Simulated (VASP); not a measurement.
# Sn3PdO8 (Cmmm) in VASP: single point with PBEsol+U

Aim: the single point of Sn3PdO8 with PBEsol+U.

Everything below comes from runs of VASP 6.6.1. Logs are shortened: lines on timing, memory, paths and dates and some standing lists are left out, and cuts for length are marked.

## Step 1: The cell of the first run

It takes space group Cmmm (No. 65, orthorhombic). The conventional cell has a = 6.700 Å, b = 6.700 Å, c = 6.373 Å, α = 90.00°, β = 90.00°, γ = 90.00°. Pd (site symmetry mmm) has 6 O at 2.01 Å within 2.7 Å. Sn (site symmetry mmm) has 6 O at 2.07 Å within 2.7 Å. Within 2.7 Å of Sn (site symmetry mm2) lie 6 O at 2.06 to 2.08 Å. O (site symmetry m2m) has 1 Pd at 2.01 Å and 2 Sn at 2.06 Å and 1 O at 2.68 Å within 2.7 Å. Within 2.7 Å of O (site symmetry m2m) lie 3 Sn at 2.06 to 2.07 Å and 1 O at 2.57 Å. Within 2.7 Å of O (site symmetry m) lie 1 Pd at 2.01 Å and 2 Sn at 2.07 to 2.08 Å and 1 O at 2.54 Å.

## Step 2: Single point, PBEsol+U, collinear spin

Input file INCAR:

```
SYSTEM = Sn3PdO8
PREC = Accurate
ENCUT = 520
EDIFF = 1E-7
ISMEAR = 0
SIGMA = 0.05
LREAL = .False.
LASPH = .True.
NELM = 150
ALGO = Normal
ISIF = 2
LWAVE = .False.
LCHARG = .True.
ISPIN = 2
MAGMOM = 1 0 0 0 0 0 0 0 0 0 0 0
LORBIT = 11
NUPDOWN = 1.0
LMAXMIX = 4
LDAU = .True.
LDAUTYPE = 2
LDAUL = 2 -1 -1
LDAUU = 4 0 0
LDAUJ = 0 0 0
LDAUPRINT = 1
GGA = PS
LELF = .True.
LVHAR = .True.
NBANDS = 66
```

Input file KPOINTS:

```
regular mesh
0
Gamma
  4 4 3
  0 0 0
```

Input file POSCAR:

```
Sn3PdO8
1.0
    4.7373500000      0.0000000000      0.0000000000
    0.0000000000      4.7373500000      0.0000000000
    0.0000000000      0.0000000000      6.3728000000
Pd Sn O
1 3 8
Direct
    0.0000000000      0.0000000000      1.0000000000
    0.0000000000      0.0000000000      0.5000000000
    0.5000000000      0.5000000000      0.2463965786
    0.5000000000      0.5000000000      0.7536034214
    0.3002803001      0.3002803001      1.0000000000
    0.3083640033      0.3083640033      0.5000000000
    0.1897046375      0.8102953625      0.2440860549
    0.1897046375      0.8102953625      0.7559139451
    0.6997196999      0.6997196999      1.0000000000
    0.6916359967      0.6916359967      0.5000000000
    0.8102953625      0.1897046375      0.2440860549
    0.8102953625      0.1897046375      0.7559139451
```

Potentials or basis: VASP PAW PBE potentials, release 64 (Pd, Sn_d, O).

Run with:

```sh
cat potpaw_PBE.64/Pd/POTCAR potpaw_PBE.64/Sn_d/POTCAR potpaw_PBE.64/O/POTCAR > POTCAR
mpirun -np 1 vasp_std > vasp.out
```

OUTCAR:

```text
SYSTEM = Sn3PdO8
   PREC = Accurate
   ENCUT = 520
   EDIFF = 1E-7
   ISMEAR = 0
   LREAL = .False.
   LASPH = .True.
   NELM = 150
   ISIF = 2
   ISPIN = 2
   LORBIT = 11
   NUPDOWN = 1.0
   GGA = PS

 ion  position               nearest neighbor table
   1  0.000  0.000  0.000-   7 2.01   8 2.01  11 2.01  12 2.01   5 2.01   9 2.01   2 3.19   2 3.19

   2  0.000  0.000  0.500-   6 2.07  10 2.07   8 2.07   7 2.07  11 2.07  12 2.07   1 3.19   1 3.19
                             4 3.72   3 3.72   3 3.72   4 3.72   3 3.72   4 3.72   3 3.72   4 3.72
   3  0.500  0.500  0.246-   5 2.06   9 2.06   6 2.06  10 2.06   7 2.08  11 2.08   4 3.14   4 3.23
                             2 3.72   2 3.72   2 3.72   2 3.72
   4  0.500  0.500  0.754-   5 2.06   9 2.06   6 2.06  10 2.06   8 2.08  12 2.08   3 3.14   3 3.23
                             2 3.72   2 3.72   2 3.72   2 3.72
   5  0.300  0.300  0.000-   1 2.01   3 2.06   4 2.06
   6  0.308  0.308  0.500-   3 2.06   4 2.06   2 2.07
   7  0.190  0.810  0.244-   1 2.01   2 2.07   3 2.08
   8  0.190  0.810  0.756-   1 2.01   2 2.07   4 2.08
   9  0.700  0.700  0.000-   1 2.01   3 2.06   4 2.06
  10  0.692  0.692  0.500-   3 2.06   4 2.06   2 2.07
  11  0.810  0.190  0.244-   1 2.01   2 2.07   3 2.08
  12  0.810  0.190  0.756-   1 2.01   2 2.07   4 2.08

  LATTYP: Found a simple tetragonal cell.
 ALAT       =     4.7373500000
 C/A-ratio  =     1.3452246509

  Lattice vectors:

 A1 = (   4.7373500000,   0.0000000000,   0.0000000000)
 A2 = (   0.0000000000,   4.7373500000,   0.0000000000)
 A3 = (   0.0000000000,   0.0000000000,   6.3728000000)

Analysis of symmetry for initial positions (statically):
=====================================================================
 Subroutine PRICEL returns:
 Original cell was already a primitive cell.

 Routine SETGRP: Setting up the symmetry group for a
 simple tetragonal supercell.

 Subroutine GETGRP returns: Found  8 space group operations
 (whereof  8 operations were pure point group operations)
 out of a pool of 16 trial point group operations.

The static configuration has the point symmetry D_2h.

Analysis of symmetry for dynamics (positions and initial velocities):
=====================================================================
 Subroutine PRICEL returns:
 Original cell was already a primitive cell.

 Routine SETGRP: Setting up the symmetry group for a
 simple tetragonal supercell.

 Subroutine GETGRP returns: Found  8 space group operations
 (whereof  8 operations were pure point group operations)
 out of a pool of 16 trial point group operations.

The dynamic configuration has the point symmetry D_2h.

Analysis of structural, dynamic, and magnetic symmetry:
=====================================================================
 Subroutine PRICEL returns:
 Original cell was already a primitive cell.

 Routine SETGRP: Setting up the symmetry group for a
 simple tetragonal supercell.

 Subroutine GETGRP returns: Found  8 space group operations
 (whereof  8 operations were pure point group operations)
 out of a pool of 16 trial point group operations.

The overall configuration has the point symmetry D_2h.

 Subroutine INISYM returns: Found  8 space group operations
 (whereof  8 operations are pure point group operations),
 and found     1 'primitive' translations

----------------------------------------------------------------------------------------

                                     Primitive cell

  volume of cell :     143.0215

  direct lattice vectors                    reciprocal lattice vectors
     4.737350000  0.000000000  0.000000000     0.211088478  0.000000000  0.000000000
     0.000000000  4.737350000  0.000000000     0.000000000  0.211088478  0.000000000
     0.000000000  0.000000000  6.372800000     0.000000000  0.000000000  0.156916897

[... 144 lines left out ...]
  0.0464  0.0000  0.9541  0.0000 -0.0000
  0.0000  0.1912  0.0000  0.8073  0.0000
  0.0000  0.0000 -0.0000  0.0000  0.9988

spin component  2

  0.6845  0.0000  0.2040  0.0000 -0.0000
  0.0000  0.7974  0.0000  0.2006  0.0000
  0.2040  0.0000  0.8460  0.0000 -0.0000
  0.0000  0.2006  0.0000  0.7974  0.0000
 -0.0000  0.0000 -0.0000  0.0000  0.8976

 occupancies and eigenvectors

  o =  0.5459  v =  0.0000  0.0000  0.0000  0.0000  0.0000 -0.8271  0.0000  0.5621  0.0000 -0.0000      0.0000  0.0000  0.0000  0.0000  0.0000  0.0000  0.0000  0.0000  0.0000  0.0000
  o =  0.5969  v =  0.0000  0.0000  0.0000  0.0000  0.0000  0.0000 -0.7071  0.0000  0.7071  0.0000      0.0000  0.0000  0.0000  0.0000  0.0000  0.0000  0.0000  0.0000  0.0000  0.0000
  o =  0.6161  v =  0.0000  0.7071  0.0000 -0.7071  0.0000  0.0000  0.0000  0.0000  0.0000  0.0000      0.0000  0.0000  0.0000  0.0000  0.0000  0.0000  0.0000  0.0000  0.0000  0.0000
  o =  0.8855  v = -0.8282  0.0000  0.5605  0.0000  0.0000  0.0000  0.0000  0.0000  0.0000  0.0000      0.0000  0.0000  0.0000  0.0000  0.0000  0.0000  0.0000  0.0000  0.0000  0.0000
  o =  0.8976  v =  0.0000  0.0000  0.0000  0.0000  0.0000  0.0000 -0.0000  0.0000 -0.0000  1.0000      0.0000  0.0000  0.0000  0.0000  0.0000  0.0000  0.0000  0.0000  0.0000  0.0000
  o =  0.9847  v =  0.0000  0.0000  0.0000  0.0000  0.0000 -0.5621  0.0000 -0.8271  0.0000  0.0000      0.0000  0.0000  0.0000  0.0000  0.0000  0.0000  0.0000  0.0000  0.0000  0.0000
  o =  0.9855  v = -0.5605  0.0000 -0.8282  0.0000 -0.0000  0.0000  0.0000  0.0000  0.0000  0.0000      0.0000  0.0000  0.0000  0.0000  0.0000  0.0000  0.0000  0.0000  0.0000  0.0000
  o =  0.9980  v =  0.0000  0.0000  0.0000  0.0000  0.0000  0.0000  0.7071  0.0000  0.7071  0.0000      0.0000  0.0000  0.0000  0.0000  0.0000  0.0000  0.0000  0.0000  0.0000  0.0000
  o =  0.9986  v =  0.0000  0.7071  0.0000  0.7071  0.0000  0.0000  0.0000  0.0000  0.0000  0.0000      0.0000  0.0000  0.0000  0.0000  0.0000  0.0000  0.0000  0.0000  0.0000  0.0000
  o =  0.9988  v =  0.0000  0.0000  0.0000  0.0000 -1.0000  0.0000  0.0000  0.0000  0.0000  0.0000      0.0000  0.0000  0.0000  0.0000  0.0000  0.0000  0.0000  0.0000  0.0000  0.0000

 number of electron      99.9999995 magnetization       1.0000000

 Free energy of the ion-electron system (eV)
  ---------------------------------------------------
  ext. energy  EPLUGINS =         0.00000000
  ---------------------------------------------------
  free energy    TOTEN  =       -74.00521144 eV

  energy without entropy =      -74.00151174  energy(sigma->0) =      -74.00336159

 E-fermi :   5.2771     XC(G=0): -11.5067

 val. band max:        6.6763591334   @ k =   0.5000   0.2500   0.3333
 cond. band min:       5.2841984352   @ k =  -0.2500   0.2500   0.0000
 fundamental gap:     -1.3921606982
 Fermi energy:         6.7539463658

 spin component 1

 k-point     1 :       0.0000    0.0000    0.0000
  band No.  band energies     occupation
      1     -15.5190      1.00000
      2     -15.4348      1.00000
      3     -15.0407      1.00000
      4     -14.9003      1.00000
      5     -14.8490      1.00000
      6     -14.6146      1.00000
[... 899 lines left out ...]
     61      15.6703      0.00000
     62      15.7819      0.00000
 Fermi energy:         5.2771013645

 spin component 2

 k-point     1 :       0.0000    0.0000    0.0000
  band No.  band energies     occupation
      1     -15.4982      1.00000
      2     -15.4137      1.00000
      3     -15.0288      1.00000
      4     -14.8889      1.00000
      5     -14.8347      1.00000
      6     -14.6109      1.00000
[... 899 lines left out ...]
     61      15.7143      0.00000
     62      15.8121      0.00000
 [bands above 62 left out]

------------------------ aborting loop because EDIFF is reached ----------------------------------------

  FORCE on cell =-STRESS in cart. coord.  units (eV):
  Direction    XX          YY          ZZ          XY          YZ          ZX
  --------------------------------------------------------------------------------------
  -------------------------------------------------------------------------------------
  Total       -0.1635359     -0.1635359     -1.2694707      0.8776025      0.0000000      0.0000000
  in kB       -1.8319878     -1.8319878    -14.2210622      9.8312147      0.0000000      0.0000000
  external PRESSURE =      -5.9616793 kB  Pullay stress =       0.0000000 kB

 VOLUME and BASIS-vectors are now :
 -----------------------------------------------------------------------------
  energy-cutoff  :      520.00
  volume of cell :      143.02
      direct lattice vectors                 reciprocal lattice vectors
     4.737350000  0.000000000  0.000000000     0.211088478  0.000000000  0.000000000
     0.000000000  4.737350000  0.000000000     0.000000000  0.211088478  0.000000000
     0.000000000  0.000000000  6.372800000     0.000000000  0.000000000  0.156916897

 POSITION                                       TOTAL-FORCE (eV/Angst)
 -----------------------------------------------------------------------------------
      0.00000      0.00000      0.00000        -0.000000     -0.000000      0.000000
      0.00000      0.00000      3.18640        -0.000000     -0.000000      0.000000
      2.36868      2.36868      1.57024        -0.000000     -0.000000      0.009337
      2.36868      2.36868      4.80256        -0.000000     -0.000000     -0.009337
      1.42253      1.42253      0.00000         0.175935      0.175935      0.000000
      1.46083      1.46083      3.18640        -0.033898     -0.033898      0.000000
      0.89870      3.83865      1.55551        -0.042904      0.042904     -0.233993
      0.89870      3.83865      4.81729        -0.042904      0.042904      0.233993
      3.31482      3.31482      0.00000        -0.175935     -0.175935      0.000000
      3.27652      3.27652      3.18640         0.033898      0.033898      0.000000
      3.83865      0.89870      1.55551         0.042904     -0.042904     -0.233993
      3.83865      0.89870      4.81729         0.042904     -0.042904      0.233993
 -----------------------------------------------------------------------------------
    total drift:                                0.000000      0.000000      0.000000

  FREE ENERGIE OF THE ION-ELECTRON SYSTEM (eV)
  ---------------------------------------------------
  free  energy   TOTEN  =       -74.0052114362 eV

  energy  without entropy=      -74.0015117354  energy(sigma->0) =      -74.00336159

 total charge

# of ion       s       p       d       tot
------------------------------------------
    1        0.467   0.795   8.449   9.712
    2        0.901   1.081  10.367  12.349
    3        0.899   1.090  10.365  12.353
    4        0.899   1.090  10.365  12.353
    5        1.566   3.413   0.000   4.979
    6        1.559   3.479   0.000   5.038
    7        1.560   3.425   0.000   4.985
    8        1.560   3.425   0.000   4.985
    9        1.566   3.413   0.000   4.979
   10        1.559   3.479   0.000   5.038
   11        1.560   3.425   0.000   4.985
   12        1.560   3.425   0.000   4.985
--------------------------------------------------
tot         15.654  31.539  39.546  86.739

 magnetization (x)

# of ion       s       p       d       tot
------------------------------------------
    1        0.000  -0.000   0.459   0.459
    2       -0.000  -0.001   0.002   0.001
    3        0.007   0.004   0.000   0.012
    4        0.007   0.004   0.000   0.012
    5        0.012   0.101   0.000   0.113
    6       -0.000   0.009   0.000   0.008
    7        0.003   0.047   0.000   0.050
    8        0.003   0.047   0.000   0.050
    9        0.012   0.101   0.000   0.113
   10       -0.000   0.009   0.000   0.008
   11        0.003   0.047   0.000   0.050
   12        0.003   0.047   0.000   0.050
--------------------------------------------------
tot          0.048   0.414   0.462   0.924
```

Wall time 5 min (1 thread of Intel Xeon (Emerald Rapids), shared host); peak memory 0.4 GiB.

What came out:

```
Free energy                                           : -74.0052 eV
Pressure                                              : -0.6 GPa
Largest force                                         : 0.249 eV/Å
Net moment                                            : 1.00 μB per cell
Site moments                                          : Pd +0.46; Sn +0.00, +0.01 (each value once); O +0.11, +0.01, +0.05 (each value once) μB
Valence electrons inside the program's atomic spheres : Pd 9.71; Sn 12.35; O 4.98, 5.04, 4.99 (each value once)
```

Forces on the atoms (eV/Å):
```
Pd   0.000  0.000  0.000
Sn   0.000  0.000  0.000
Sn   0.000  0.000  0.009
Sn   0.000  0.000 -0.009
O    0.176  0.176  0.000
O   -0.034 -0.034  0.000
O   -0.043  0.043 -0.234
O   -0.043  0.043  0.234
O   -0.176 -0.176  0.000
O    0.034  0.034  0.000
O    0.043 -0.043 -0.234
O    0.043 -0.043  0.234
```

Eigenvalues of the final occupation matrices:
| site | spin | trace | eigenvalues |
| --- | --- | --- | --- |
| site 1 d | 1 | 4.48 | 0.62 0.89 0.99 1.00 1.00 |
| site 1 d | 2 | 4.02 | 0.55 0.60 0.90 0.98 1.00 |

Caveat: the PAW data sets were made with another functional, which shifts forces and pressure a little; spin-orbit coupling is left out, which moves the levels of the heavy elements; the total moment is fixed, so each spin has its own Fermi level and the state may be an excited one.
